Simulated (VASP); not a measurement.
# LaZrAg2H (P1) in VASP: single point with PBE

Aim: the single point of LaZrAg2H with PBE.

Everything below comes from runs of VASP 6.6.1. Logs are shortened: lines on timing, memory, paths and dates and some standing lists are left out, and cuts for length are marked.

### 1 The cell of the first run

The typed cell holds 5 atoms: a = 4.902 Å, b = 4.854 Å, c = 4.948 Å, α = 59.08°, β = 58.57°, γ = 60.24°.

### 2 Single point, PBE

Input file INCAR:

```
  ALGO = Normal
  EDIFF = 1E-6
  ENCUT = 400
  GGA = PE
  GGA_COMPAT = F
  ISIF = 2
  ISMEAR = 1
  LASPH = T
  LCHARG = F
  LMAXMIX = 6
  LREAL = F
  LWAVE = F
  NBANDS = 31
  NELM = 200
  PREC = Accurate
  SIGMA = 0.15
```

Input file KPOINTS:

```
k-points
0
Gamma
  4 4 4
```

Input file POSCAR:

```
LaZrAg2H
1.0
    0.0309230000      3.5266030000      3.4052940000
    3.4707560000      0.0426050000      3.3936120000
    3.4766280000      3.5207930000      0.0367330000
Ag Zr La H
2 1 1 1
Direct
    0.2506226413      0.2215741751      0.2721651837
    0.7132612879      0.7202993603      0.7807710501
    0.0149203686      0.9539367235      0.9897271180
    0.5246552244      0.5604078086      0.4304044961
    0.0569085086      0.3652690328      0.9409366003
```

Potentials or basis: VASP PAW PBE potentials, release 64 (Ag, Zr_sv, La, H).

The run is started by

```
cat potpaw_PBE.64/Ag/POTCAR potpaw_PBE.64/Zr_sv/POTCAR potpaw_PBE.64/La/POTCAR potpaw_PBE.64/H/POTCAR > POTCAR
mpirun -np 1 vasp_std > vasp.out
```

OUTCAR:

```text
EDIFF = 1E-6
   ENCUT = 400
   GGA = PE
   ISIF = 2
   ISMEAR = 1
   LASPH = T
   LREAL = F
   NELM = 200
   PREC = Accurate

 ion  position               nearest neighbor table
   1  0.251  0.222  0.272-   5 1.97   4 2.64   3 2.85   3 2.90   4 2.93   3 3.04   4 3.12   3 3.16
                             2 3.25   4 3.34   2 3.40   2 3.44   2 3.49   2 3.51
   2  0.713  0.720  0.781-   5 1.88   4 2.62   3 2.78   4 2.87   3 3.00   3 3.05   3 3.14   4 3.25
                             1 3.25   4 3.34   1 3.40   1 3.44   1 3.49   1 3.51
   3  0.015  0.954  0.990-   5 1.99   2 2.78   1 2.85   1 2.90   4 3.00   2 3.00   1 3.04   2 3.05
                             2 3.14   1 3.16   4 3.32   4 3.36   4 3.65   4 3.69   4 3.78
   4  0.525  0.560  0.430-   2 2.62   1 2.64   2 2.87   1 2.93   3 3.00   1 3.12   2 3.25   3 3.32
                             2 3.34   1 3.34   3 3.36   3 3.65   3 3.69   3 3.78
   5  0.057  0.365  0.941-   2 1.88   1 1.97   3 1.99

  LATTYP: Found a triclinic cell.
 ALAT       =     4.9481587396
 B/A-ratio  =     1.3978137328
 C/A-ratio  =     0.9769061959
 COS(alpha) =     0.0025273674
 COS(beta)  =     0.5076787401
 COS(gamma) =     0.7064080129

  Lattice vectors:

 A1 = (   3.4766280000,   3.5207930000,   0.0367330000)
 A2 = (   6.9164610000,   0.0367950000,   0.0250510000)
 A3 = (   0.0058720000,   3.4781880000,  -3.3568790000)

Analysis of symmetry for initial positions (statically):
=====================================================================
 Subroutine PRICEL returns:
 Original cell was already a primitive cell.

 Routine SETGRP: Setting up the symmetry group for a
 triclinic supercell.

 Subroutine GETGRP returns: Found  1 space group operations
 (whereof  1 operations were pure point group operations)
 out of a pool of  2 trial point group operations.

The static configuration has the point symmetry C_1 .

Analysis of symmetry for dynamics (positions and initial velocities):
=====================================================================
 Subroutine PRICEL returns:
 Original cell was already a primitive cell.

 Routine SETGRP: Setting up the symmetry group for a
 triclinic supercell.

 Subroutine GETGRP returns: Found  1 space group operations
 (whereof  1 operations were pure point group operations)
 out of a pool of  2 trial point group operations.

The dynamic configuration has the point symmetry C_1 .

[... 103 lines left out ...]
   NELM   =    200;   NELMIN=  2; NELMDL= -5     # of ELM steps
   EDIFF  = 0.1E-05   stopping-criterion for ELM
   LREAL  =      F    real-space projection
   EDIFFG = 0.1E-04   stopping-criterion for IOM
   NSW    =      0    number of steps for IOM
   IBRION =     -1    ionic relax: 0-MD 1-quasi-New 2-CG
   NFREE  =      0    steps in history (QN), initial steepest desc. (CG)
   ISIF   =      2    stress and relaxation
   ISYM   =      2    0-nonsym 1-usesym 2-fastsym
   POTIM  = 0.5000    time-step for ionic-motion
   TEBEG  =    0.0;   TEEND  =   0.0 temperature during run
   PSTRESS=    0.0 pullay stress
   NELECT =      46.0000    total number of electrons
   NUPDOWN=      -1.0000    fix difference up-down
   EMIN   =  10.00;   EMAX   =-10.00  energy-range for DOS
   EFERMI =   0.00;   METHOD = LEGACY
   ISMEAR =     1;   SIGMA  =   0.15  broadening in eV -4-tet -1-fermi 0-gaus
   EFERMI_NEDOS =   21; number of points for ismear=-14 and -15
   IALGO  =     38    algorithm
   IMIX   =      4    mixing-type and parameters
     AMIX     =   0.40;   BMIX     =  1.00
     AMIX_MAG =   1.60;   BMIX_MAG =  1.00
  volume/ion in A,a.u.               =      16.38       110.53
  Fermi-wavevector in a.u.,A,eV,Ry     =   1.350741  2.552530 24.823847  1.824501
  Thomas-Fermi vector in A             =   2.478220
   LORBIT       =      0    0 simple, 1 ext, 2 COOP (PROOUT), +10 PAW based schemes
   GGA     = PE    functional components
   LHFCALC =     F    Hartree Fock is set to
   AEXX    =    0.0000 exact exchange contribution
   IVDW    =     0    specifies the selected vdW correction
   LEPSILON=     F    determine dielectric tensor
   LRPA    =     F    only Hartree local field effects (RPA)
 non-spin polarized calculation
 Methfessel and Paxton  Order N= 1 SIGMA  =   0.15
  energy-cutoff  :      400.00
  volume of cell :       81.90
 maximum number of plane-waves:      1506
   NGX = 15   NGY = 15   NGZ = 17

 number of electron      46.0000005 magnetization

 Free energy of the ion-electron system (eV)
  ---------------------------------------------------
  ext. energy  EPLUGINS =         0.00000000
  ---------------------------------------------------
  free energy    TOTEN  =       -20.13228411 eV

  energy without entropy =      -20.13360303  energy(sigma->0) =      -20.13272375

 E-fermi :  10.5440     XC(G=0): -11.7645

 val. band max:       10.5414451418   @ k =   0.0000  -0.0000   0.5000
 cond. band min:      10.5564142191   @ k =   0.0000   0.2500   0.0000
 fundamental gap:      0.0149690773
 Fermi energy:        10.5440358222

 k-point     1 :       0.0000    0.0000    0.0000
  band No.  band energies     occupation
      1     -38.5957      2.00000
      2     -21.7133      2.00000
      3     -16.7483      2.00000
      4     -16.7143      2.00000
      5     -16.6635      2.00000
      6      -5.9081      2.00000
[... 805 lines left out ...]
     30      13.3145     -0.00000
     31      13.3595     -0.00000

 [... further k-points ...]

------------------------ aborting loop because EDIFF is reached ----------------------------------------

  FORCE on cell =-STRESS in cart. coord.  units (eV):
  Direction    XX          YY          ZZ          XY          YZ          ZX
  --------------------------------------------------------------------------------------
  -------------------------------------------------------------------------------------
  Total       12.8692574     14.5935601      9.7248827      0.5648998     -0.6842508      0.2172839
  in kB      251.7665388    285.4997753    190.2518510     11.0513649    -13.3862770      4.2508140
  external PRESSURE =     242.5060550 kB  Pullay stress =       0.0000000 kB

 VOLUME and BASIS-vectors are now :
 -----------------------------------------------------------------------------
  energy-cutoff  :      400.00
  volume of cell :       81.90
      direct lattice vectors                 reciprocal lattice vectors
     0.030923000  3.526603000  3.405294000    -0.145874617  0.142506894  0.147401558
     3.470756000  0.042605000  3.393612000     0.144814161 -0.144545676  0.148379883
     3.476628000  3.520793000  0.036733000     0.144362947  0.143034006 -0.149440339

 POSITION                                       TOTAL-FORCE (eV/Angst)
 -----------------------------------------------------------------------------------
      1.72300      1.85152      1.61538         0.704232     -0.361079      1.242278
      5.23649      5.29501      4.90196        -1.078948     -1.288243      1.681493
      6.75226      3.57788      3.32446         1.108875     -0.433291      0.941516
      3.45762      3.38949      3.70422        -0.865194      1.956389     -4.149901
      4.54081      3.52910      1.46793         0.131034      0.126224      0.284614
 -----------------------------------------------------------------------------------
    total drift:                               -0.000106      0.000178     -0.000326

  FREE ENERGIE OF THE ION-ELECTRON SYSTEM (eV)
  ---------------------------------------------------
  free  energy   TOTEN  =       -20.1322841139 eV

  energy  without entropy=      -20.1336030319  energy(sigma->0) =      -20.13272375
```

stdout:

```text
POSCAR found type information on POSCAR AgZrLaH
 POSCAR found :  4 types and       5 ions
 scaLAPACK will be used
 LDA part: xc-table for (Slater+PW92), standard interpolation
 POSCAR, INCAR and KPOINTS ok, starting setup
 FFT: planning ... GRIDC
 FFT: planning ... GRID_SOFT
 FFT: planning ... GRID
 WAVECAR not read
 entering main loop
```

Wall time 62 s (1 thread of Intel Xeon 8481C, shared host); peak memory 0.23 GiB.

What came out:

* Free energy: -20.1323 eV
* Pressure: 24.3 GPa
* Largest force: 4.669 eV/Å
* Band gap on the k mesh: zero (bands 23 and 24 overlap by 0.63 eV)

Forces on the atoms (eV/Å):
```
Ag   0.704 -0.361  1.242
Ag  -1.079 -1.288  1.681
Zr   1.109 -0.433  0.942
La  -0.865  1.956 -4.150
H    0.131  0.126  0.285
```

Caveat: the k points lie up to 0.40 Å⁻¹ apart, too coarse for converged energies and pressures of a metal; spin-orbit coupling is left out, which moves the levels of the heavy elements; forces of over 1 eV/Å act on the atoms, so gaps and moduli don't describe the material at rest.
